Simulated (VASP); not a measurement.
# CdSe (F-43m) in VASP: single point with PBE

Aim: the single point of CdSe with PBE.

Everything below comes from runs of VASP 6.6.1. Logs are shortened: lines on timing, memory, paths and dates and some standing lists are left out, and cuts for length are marked.

## Step 1: The cell of the first run

The structure is cubic, space group F-43m (No. 216). The conventional cell has a = 6.197 Å, b = 6.197 Å, c = 6.197 Å, α = 90.00°, β = 90.00°, γ = 90.00°. Within 3.5 Å of Cd (site symmetry -43m) lie 4 Se at 2.68 Å. Within 3.5 Å of Se (site symmetry -43m) lie 4 Cd at 2.68 Å.

## Step 2: Single point, PBE

Input file INCAR:

```
ALGO = Normal
EDIFF = 1E-6
ENCUT = 500
GGA = PE
GGA_COMPAT = False
ISIF = 2
ISMEAR = 0
LASPH = True
LCHARG = False
LREAL = False
LWAVE = False
NBANDS = 16
NELM = 120
PREC = Accurate
SIGMA = 0.02
```

Input file KPOINTS:

```
k-points
0
Gamma
  10 10 10
```

Input file POSCAR:

```
CdSe
1.0
    0.0000000000      3.0984146471      3.0984146471
    3.0984146471      0.0000000000      3.0984146471
    3.0984146471      3.0984146471      0.0000000000
Cd Se
1 1
Direct
    0.0000000000      0.0000000000      0.0000000000
    0.2500000000      0.2500000000      0.2500000000
```

Potentials or basis: VASP PAW PBE potentials, release 64 (Cd, Se).

Run with:

```bash
> cat potpaw_PBE.64/Cd/POTCAR potpaw_PBE.64/Se/POTCAR > POTCAR
> mpirun -np 1 vasp_std > vasp.out
```

OUTCAR:

```text
EDIFF = 1E-6
   ENCUT = 500
   GGA = PE
   ISIF = 2
   ISMEAR = 0
   LASPH = True
   LREAL = False
   NELM = 120
   PREC = Accurate

 ion  position               nearest neighbor table
   1  0.000  0.000  0.000-   2 2.68   2 2.68   2 2.68   2 2.68
   2  0.250  0.250  0.250-   1 2.68   1 2.68   1 2.68   1 2.68

  LATTYP: Found a face centered cubic cell.
 ALAT       =     6.1968292942

  Lattice vectors:

 A1 = (   0.0000000000,   3.0984146471,   3.0984146471)
 A2 = (   3.0984146471,   0.0000000000,   3.0984146471)
 A3 = (   3.0984146471,   3.0984146471,   0.0000000000)

Analysis of symmetry for initial positions (statically):
=====================================================================
 Subroutine PRICEL returns:
 Original cell was already a primitive cell.

 Routine SETGRP: Setting up the symmetry group for a
 face centered cubic supercell.

 Subroutine GETGRP returns: Found 24 space group operations
 (whereof 24 operations were pure point group operations)
 out of a pool of 48 trial point group operations.

The static configuration has the point symmetry T_d .

Analysis of symmetry for dynamics (positions and initial velocities):
=====================================================================
 Subroutine PRICEL returns:
 Original cell was already a primitive cell.

 Routine SETGRP: Setting up the symmetry group for a
 face centered cubic supercell.

 Subroutine GETGRP returns: Found 24 space group operations
 (whereof 24 operations were pure point group operations)
 out of a pool of 48 trial point group operations.

The dynamic configuration has the point symmetry T_d .

 Subroutine INISYM returns: Found 24 space group operations
 (whereof 24 operations are pure point group operations),
 and found     1 'primitive' translations

----------------------------------------------------------------------------------------

                                     Primitive cell

  volume of cell :      59.4906

  direct lattice vectors                    reciprocal lattice vectors
     0.000000000  3.098414647  3.098414647    -0.161372849  0.161372849  0.161372849
     3.098414647  0.000000000  3.098414647     0.161372849 -0.161372849  0.161372849
     3.098414647  3.098414647  0.000000000     0.161372849  0.161372849 -0.161372849

  length of vectors
     4.381820016  4.381820016  4.381820016     0.279505974  0.279505974  0.279505974

  position of ions in fractional coordinates (direct lattice)
     0.000000000  0.000000000  0.000000000
     0.250000000  0.250000000  0.250000000

  ion indices of the primitive-cell ions
   primitive index   ion index
                 1           1
                 2           2

----------------------------------------------------------------------------------------

 KPOINTS: k-points

Automatic generation of k-mesh.
 Grid dimensions read from file:
 generate k-points for:   10   10   10

 Generating k-lattice:

  Cartesian coordinates                     Fractional coordinates (reciprocal lattice)
    -0.016137285  0.016137285  0.016137285     0.100000000  0.000000000  0.000000000
     0.016137285 -0.016137285  0.016137285     0.000000000  0.100000000  0.000000000
     0.016137285  0.016137285 -0.016137285     0.000000000  0.000000000  0.100000000

  Length of vectors
     0.027950597  0.027950597  0.027950597

  Shift w.r.t. Gamma in fractional coordinates (k-lattice)
     0.000000000  0.000000000  0.000000000

 Subroutine IBZKPT returns following result:
 ===========================================

 Found     47 irreducible k-points:

 Following reciprocal coordinates:
            Coordinates               Weight
  0.000000  0.000000  0.000000      1.000000
  0.100000  0.000000  0.000000      8.000000
  0.200000  0.000000  0.000000      8.000000
  0.300000  0.000000  0.000000      8.000000
  0.400000  0.000000  0.000000      8.000000
  0.500000  0.000000  0.000000      4.000000
[... 16 lines left out ...]
  0.300000  0.300000  0.000000      6.000000
  0.400000  0.300000  0.000000     24.000000
 [... further k-points ...]
   k-points           NKPTS =     47   k-points in BZ     NKDIM =     47   number of bands    NBANDS=     16
   number of dos      NEDOS =    301   number of ions     NIONS =      2
   total plane-waves  NPLWV =  32768
   dimension x,y,z NGX =    32 NGY =   32 NGZ =   32
   dimension x,y,z NGXF=    64 NGYF=   64 NGZF=   64
   ions per type =               1   1
   NGX,Y,Z   is equivalent  to a cutoff of  12.14, 12.14, 12.14 a.u.
   NGXF,Y,Z  is equivalent  to a cutoff of  24.28, 24.28, 24.28 a.u.
 SYSTEM =  unknown system
   PREC   = accura    normal or accurate (medium, high low for compatibility)
   ISTART =      0    job   : 0-new  1-cont  2-samecut
   ICHARG =      2    charge: 1-file 2-atom 10-const
   ISPIN  =      1    spin polarized calculation?
   LNONCOLLINEAR =      F non collinear calculations
   LSORBIT =      F    spin-orbit coupling
   LASPH  =      T    aspherical Exc in radial PAW
   ENCUT  =  500.0 eV  36.75 Ry    6.06 a.u.   7.99  7.99  7.99*2*pi/ulx,y,z
   NELM   =    120;   NELMIN=  2; NELMDL= -5     # of ELM steps
   EDIFF  = 0.1E-05   stopping-criterion for ELM
   LREAL  =      F    real-space projection
   EDIFFG = 0.1E-04   stopping-criterion for IOM
   NSW    =      0    number of steps for IOM
   IBRION =     -1    ionic relax: 0-MD 1-quasi-New 2-CG
   NFREE  =      0    steps in history (QN), initial steepest desc. (CG)
   ISIF   =      2    stress and relaxation
   ISYM   =      2    0-nonsym 1-usesym 2-fastsym
   POTIM  = 0.5000    time-step for ionic-motion
   TEBEG  =    0.0;   TEEND  =   0.0 temperature during run
   PSTRESS=    0.0 pullay stress
   NELECT =      18.0000    total number of electrons
   NUPDOWN=      -1.0000    fix difference up-down
   EMIN   =  10.00;   EMAX   =-10.00  energy-range for DOS
   EFERMI =   0.00;   METHOD = LEGACY
   ISMEAR =     0;   SIGMA  =   0.02  broadening in eV -4-tet -1-fermi 0-gaus
   EFERMI_NEDOS =   21; number of points for ismear=-14 and -15
   IALGO  =     38    algorithm
   IMIX   =      4    mixing-type and parameters
     AMIX     =   0.40;   BMIX     =  1.00
     AMIX_MAG =   1.60;   BMIX_MAG =  1.00
  volume/ion in A,a.u.               =      29.75       200.73
  Fermi-wavevector in a.u.,A,eV,Ry     =   1.099047  2.076897 16.434526  1.207904
  Thomas-Fermi vector in A             =   2.235435
   LORBIT       =      0    0 simple, 1 ext, 2 COOP (PROOUT), +10 PAW based schemes
   GGA     = PE    functional components
   LHFCALC =     F    Hartree Fock is set to
   AEXX    =    0.0000 exact exchange contribution
   IVDW    =     0    specifies the selected vdW correction
   LEPSILON=     F    determine dielectric tensor
   LRPA    =     F    only Hartree local field effects (RPA)
 non-spin polarized calculation
 Gauss-broadening in eV      SIGMA  =   0.02
  energy-cutoff  :      500.00
  volume of cell :       59.49
 maximum number of plane-waves:      1524
   NGX = 15   NGY = 15   NGZ = 15

 number of electron      18.0000007 magnetization

 Free energy of the ion-electron system (eV)
  ---------------------------------------------------
  ext. energy  EPLUGINS =         0.00000000
  ---------------------------------------------------
  free energy    TOTEN  =        -5.49991305 eV

  energy without entropy =       -5.49991305  energy(sigma->0) =       -5.49991305

 E-fermi :   0.6250     XC(G=0):  -8.6340

 val. band max:        0.5124730537   @ k =   0.0000   0.0000   0.0000
 cond. band min:       1.0053113208   @ k =   0.0000   0.0000   0.0000
 fundamental gap:      0.4928382671
 Fermi energy:         0.6250108221

 k-point     1 :       0.0000    0.0000    0.0000
  band No.  band energies     occupation
      1     -11.7831      2.00000
      2      -7.2487      2.00000
      3      -7.2487      2.00000
      4      -7.2487      2.00000
      5      -6.9313      2.00000
      6      -6.9313      2.00000
[... 8 lines left out ...]
     15      11.4834      0.00000
     16      11.4834      0.00000

 k-point     2 :       0.1000    0.0000    0.0000
  band No.  band energies     occupation
      1     -11.7525      2.00000
      2      -7.2390      2.00000
      3      -7.2390      2.00000
      4      -7.2203      2.00000
      5      -6.9319      2.00000
      6      -6.9319      2.00000
[... 8 lines left out ...]
     15      10.9135      0.00000
     16      10.9135      0.00000

 k-point     3 :       0.2000    0.0000    0.0000
  band No.  band energies     occupation
      1     -11.6719      2.00000
      2      -7.2153      2.00000
      3      -7.2153      2.00000
      4      -7.1288      2.00000
      5      -6.9313      2.00000
      6      -6.9313      2.00000
[... 8 lines left out ...]
     15      10.4909      0.00000
     16      10.7842      0.00000

 k-point     4 :       0.3000    0.0000    0.0000
  band No.  band energies     occupation
      1     -11.5713      2.00000
      2      -7.1899      2.00000
      3      -7.1899      2.00000
      4      -6.9682      2.00000
      5      -6.9257      2.00000
      6      -6.9257      2.00000
[... 8 lines left out ...]
     15      10.7292      0.00000
     16      10.7292      0.00000
[... 324 lines left out ...]
 k-point    22 :      -0.2000    0.2000    0.0000
  band No.  band energies     occupation
      1     -11.5373      2.00000
      2      -7.1754      2.00000
      3      -7.1624      2.00000
      4      -6.9721      2.00000
      5      -6.9430      2.00000
      6      -6.8754      2.00000
[... 8 lines left out ...]
     15      11.5806      0.00000
     16      12.6735      0.00000

 k-point    23 :       0.3000    0.3000    0.0000
  band No.  band energies     occupation
      1     -11.5028      2.00000
      2      -7.1107      2.00000
      3      -7.1107      2.00000
      4      -7.0704      2.00000
      5      -6.8989      2.00000
      6      -6.8869      2.00000
[... 8 lines left out ...]
     15      12.2096      0.00000
     16      14.0664      0.00000

 k-point    24 :       0.4000    0.3000    0.0000
  band No.  band energies     occupation
      1     -11.4390      2.00000
      2      -7.1028      2.00000
      3      -7.0834      2.00000
      4      -7.0374      2.00000
      5      -6.8938      2.00000
      6      -6.7794      2.00000
[... 8 lines left out ...]
     15      12.5869      0.00000
     16      13.8668      0.00000

 [... further k-points ...]

------------------------ aborting loop because EDIFF is reached ----------------------------------------

  FORCE on cell =-STRESS in cart. coord.  units (eV):
  Direction    XX          YY          ZZ          XY          YZ          ZX
  --------------------------------------------------------------------------------------
  -------------------------------------------------------------------------------------
  Total        0.0835574      0.0835574      0.0835574      0.0000000      0.0000000     -0.0000000
  in kB        2.2503344      2.2503344      2.2503344      0.0000000      0.0000000     -0.0000000
  external PRESSURE =       2.2503344 kB  Pullay stress =       0.0000000 kB

 VOLUME and BASIS-vectors are now :
 -----------------------------------------------------------------------------
  energy-cutoff  :      500.00
  volume of cell :       59.49
      direct lattice vectors                 reciprocal lattice vectors
     0.000000000  3.098414647  3.098414647    -0.161372849  0.161372849  0.161372849
     3.098414647  0.000000000  3.098414647     0.161372849 -0.161372849  0.161372849
     3.098414647  3.098414647  0.000000000     0.161372849  0.161372849 -0.161372849

 POSITION                                       TOTAL-FORCE (eV/Angst)
 -----------------------------------------------------------------------------------
      0.00000      0.00000      0.00000         0.000000      0.000000      0.000000
      1.54921      1.54921      1.54921        -0.000000     -0.000000     -0.000000
 -----------------------------------------------------------------------------------
    total drift:                                0.000000      0.000000      0.000000

  FREE ENERGIE OF THE ION-ELECTRON SYSTEM (eV)
  ---------------------------------------------------
  free  energy   TOTEN  =        -5.4999130523 eV

  energy  without entropy=       -5.4999130523  energy(sigma->0) =       -5.49991305
```

Wall time 26 s (1 thread of Intel Xeon 8481C, shared host); peak memory 0.2 GiB.

What came out:

* Free energy: -5.4999 eV
* Pressure: 0.2 GPa
* Band gap on the k mesh: 0.49 eV

Caveat: semilocal functionals underestimate gaps, and a narrow one can read as zero.
